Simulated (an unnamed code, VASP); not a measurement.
**AlNi3: VASP beside the unnamed code**

The input INCAR:

```
PREC = Accurate
ENCUT = 520
EDIFF = 1E-6
ISMEAR = 0
SIGMA = 0.15
LREAL = F
LASPH = T
NELM = 80
ALGO = Fast
ISIF = 2
LWAVE = F
LCHARG = F
GGA = PS
NBANDS = 24
```

KPOINTS

```
Automatic mesh
0
Gamma
  14 14 14
```

File POSCAR:

```
AlNi3
1.0
    0.3428038407      2.9189850081      2.9189850081
    2.9189850081      0.3428038407      2.9189850081
    2.9189850081      2.9189850081      0.3428038407
Al Ni
1 3
Direct
    0.5000000000      0.5000000000      0.5000000000
    0.2500000000      0.2500000000      0.2500000000
    0.0000000000      0.0000000000      0.0000000000
    0.7500000000      0.7500000000      0.7500000000
```

Input for the unnamed code:

```yaml
crystal:
  lattice:
    - [0.3428038407, 2.9189850081, 2.9189850081]
    - [2.9189850081, 0.3428038407, 2.9189850081]
    - [2.9189850081, 2.9189850081, 0.3428038407]
  atoms:
    - { symbol: Al, position: [0.5, 0.5, 0.5] }
    - { symbol: Ni, position: [0.25, 0.25, 0.25] }
    - { symbol: Ni, position: [0.0, 0.0, 0.0] }
    - { symbol: Ni, position: [0.75, 0.75, 0.75] }
basis:
  ecutwfc: 520.0
kpoints:
  mp_grid: { grid: [14, 14, 14] }
hamiltonian:
  xc: pbesol
  pseudopotentials: { kind: paw, paw: { folder: soft_1 } }
scf:
  occupations: { method: gaussian, width: 0.15 }
output:
  forces: true
  stress: true
  eigenvalues: true
```

Alike in both runs: task single point; functional PBEsol; k mesh 14 × 14 × 14; occupations gaussian, width 0.15 eV; no spin polarisation.

```csv
,VASP,unnamed code
version,VASP 6.6.1,unnamed code
potentials or method,"VASP PAW PBE potentials, release 64 (Al, Ni)","scalar-relativistic, plane waves, PAW"
plane-wave cutoff (eV),520,520
valence electrons in the cell,33,57
```

VASP gave:

* gap on the k mesh at the Fermi level (eV): none
* pressure (GPa): 22.7
* traceless stress, the component that is largest in VASP (GPa): -15.52
* rms of the force components (eV/Å): 0.063

What did the unnamed code give for the same quantities?

gap on the k mesh at the Fermi level (eV): none; pressure (GPa): 22.6; traceless stress, the component that is largest in VASP (GPa): -15.62; rms of the force components (eV/Å): 0.071.

VASP's potentials were made for PBE, not for PBEsol, and the unnamed code warns of the same on its side. Atom by atom the forces differ by 0.007 eV/Å (rms over components). A gap of «none» marks a metal or a gap that the smearing closes. VASP's potentials hold 33 valence electrons a cell and the unnamed code's 57, so a difference there can come from the potentials and not from the codes.

How long it took:

|  | VASP | unnamed code |
| --- | --- | --- |
| wall time | not given | 8.2 s |
| run on | 1 core | 4 threads |
| processor | Intel Xeon Platinum 8488C (Sapphire Rapids) | AMD EPYC 7R43 (Zen 3) |
| launch command | `mpirun -np 1 vasp_std > vasp.out` | `dft run input.yaml --threads 4 --pin off --max-ram 8192MiB --backend cpu --events-out ev --progress --plain --runs-dir out` |

Each run was timed once on a host shared with other jobs, which can slow it. A run may also have computed things that aren't shown. The unnamed code was a development build. These times show the scale of the cost.
